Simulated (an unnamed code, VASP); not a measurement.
## ZrS in VASP and in the unnamed code

```
Zr S
1.0
     0.00000    2.59561    2.59561
     2.59561    0.00000    2.59561
     2.59561    2.59561    0.00000
Zr S
1 1
Direct
  0.00000 0.00000 0.00000
  0.50000 0.50000 0.50000
```

Alike in both runs: functional r2SCAN; k mesh 11 × 11 × 11; occupations fermi-dirac, width 0.1 eV; no spin polarisation.

The unnamed code relaxed the structure, and its values are those at the end. VASP's run is a single point on that final structure, the one shown.

```csv
,VASP,unnamed code
version,VASP 6.6.1,unnamed code
potentials or method,"VASP PAW PBE potentials, release 64 (Zr_sv, S), cutoff 520 eV",PAW plane waves
valence electrons in the cell,18,18
```

```tsv
	VASP	unnamed code	unnamed code less VASP
pressure (GPa)	3.0	3.0	+0.06
```

VASP's potentials were made for PBE, not for r2SCAN. The unnamed code's warnings: stress scf threshold loose.

Time and hardware:

- unnamed code: 6.2 s of wall time on 2 threads of an Arm Neoverse V1, started by `dft run input.yaml --threads 2 --pin off --max-ram 5632MiB --backend cpu --events-out ev --progress --plain --runs-dir out`.

Each time is that of a single run on a host shared with other jobs, which can slow it. The unnamed code's time covers its whole relaxation. The unnamed code was a development build.
